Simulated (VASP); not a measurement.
Here is a VASP 6.6.1 calculation.

INCAR

```
SYSTEM = N
AGGAC = 1.0 ; AGGAX = 1.0
ALDAC = 0.0 ; ALDAX = 1.0
ALGO = Normal ; EDIFF = 1E-6
ENCUT = 600 ; GGA = B5
GGA_COMPAT = .FALSE. ; ISIF = 2
ISMEAR = 0 ; LASPH = .TRUE.
LCHARG = .FALSE. ; LREAL = .FALSE.
LWAVE = .FALSE. ; NBANDS = 18
NELM = 120 ; PREC = Accurate
SIGMA = 0.01
```

Contents of KPOINTS:

```
k-points
0
G
  5 5 4
  0 0 0
```

The input POSCAR:

```
N
1.0
    4.0840620000      0.0000000000      0.0000000000
    0.0000000000      4.0840620000      0.0000000000
    0.0000000000      0.0000000000      5.3459130000
N
4
Direct
    0.9042750000      0.9042750000      0.0000000000
    0.5957250000      0.4042750000      0.5000000000
    0.0957250000      0.0957250000      0.0000000000
    0.4042750000      0.5957250000      0.5000000000
```

Potentials or basis: VASP PAW PBE potentials, release 64 (N).

Command:

```console
$ cat potpaw_PBE.64/N/POTCAR > POTCAR
$ mpirun -np 1 vasp_std > vasp.out
```

Problem. What does it give for the band gap on the k mesh?

Solution. 6.97 eV (least direct gap 7.14 eV).

Problem. What does it give for the largest force?

Solution. 0.599 eV/Å.

Forces in eV/Å, atoms in the order of the input:
```
N   -0.424 -0.424  0.000
N    0.424 -0.424  0.000
N    0.424  0.424  0.000
N   -0.424  0.424  0.000
```

Caveat: the standard files for N, O and F lose accuracy on very short bonds; the PAW data sets were made with another functional, which shifts forces and pressure a little. A k mesh can miss the band edges.

Time and hardware: the BLYP single point behind this (4 atoms in its input) took 33 s of wall time on one MPI rank of Intel Xeon Platinum 8375C (Ice Lake). The host was shared with other jobs, which can slow a run.
